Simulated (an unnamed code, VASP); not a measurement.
Two plane-wave programs on ZnCd2SeS2

```
Zn Cd Se S
1.0
     4.69387    0.00000    0.00000
     0.00000    4.69387    0.00000
     0.00000    0.00000    6.13706
Zn Cd Se S
1 2 1 2
Cartesian
  2.3469 2.3469 0.0000
  0.0000 0.0000 1.6542
  0.0000 0.0000 4.4829
  2.3469 2.3469 3.0685
  0.0000 2.3469 0.0000
  2.3469 0.0000 0.0000
```

Change from the starting cell: species swapped into the BaTi2As2O type (P4/mmm, No. 123).

Alike in both runs: functional PBE; k mesh 3 × 3 × 2; occupations gaussian, width 0.15 eV; no spin polarisation.

The unnamed code relaxed the structure, and its values are those at the end. VASP's run is a single point on that final structure, the one shown.

|  | VASP | unnamed code |
| --- | --- | --- |
| version | VASP 6.6.1 | unnamed code |
| potentials or method | VASP PAW PBE potentials, release 64 (Zn, Cd, Se, S) | scalar-relativistic, plane waves, PAW |
| plane-wave cutoff (eV) | 500 | 420 |
| valence electrons in the cell | 54 | 80 |

```tsv
	VASP	unnamed code	unnamed code less VASP
gap on the k mesh at the Fermi level (eV)	none	none	-
pressure (GPa)	-0.2	-0.4	-0.22
rms of the force components (eV/Å)	0.014	0.008	-0.0057
```

A gap of «none» marks a metal or a gap that the smearing closes. VASP's potentials hold 54 valence electrons a cell and the unnamed code's 80, so a difference there can come from the potentials and not from the codes.

The k mesh is coarse, so the values compare programs but aren't converged.

Time and hardware:

|  | unnamed code | VASP |
| --- | --- | --- |
| wall time | 23 s | not given |
| run on | 1 thread | 1 core |
| processor | Intel Xeon Platinum 8488C (Sapphire Rapids) | AMD EPYC 7R13 |
| launch command | `dft run input.yaml --threads 1 --pin off --max-ram 2560MiB --backend cpu --events-out ev --progress --plain --runs-dir out` | `mpirun -np 1 vasp_std > vasp.out` |

Each run was timed once on a host shared with other jobs, which can slow it. The unnamed code's time covers its whole relaxation, of 7 steps. The unnamed code was a development build. These times show the scale of the cost.
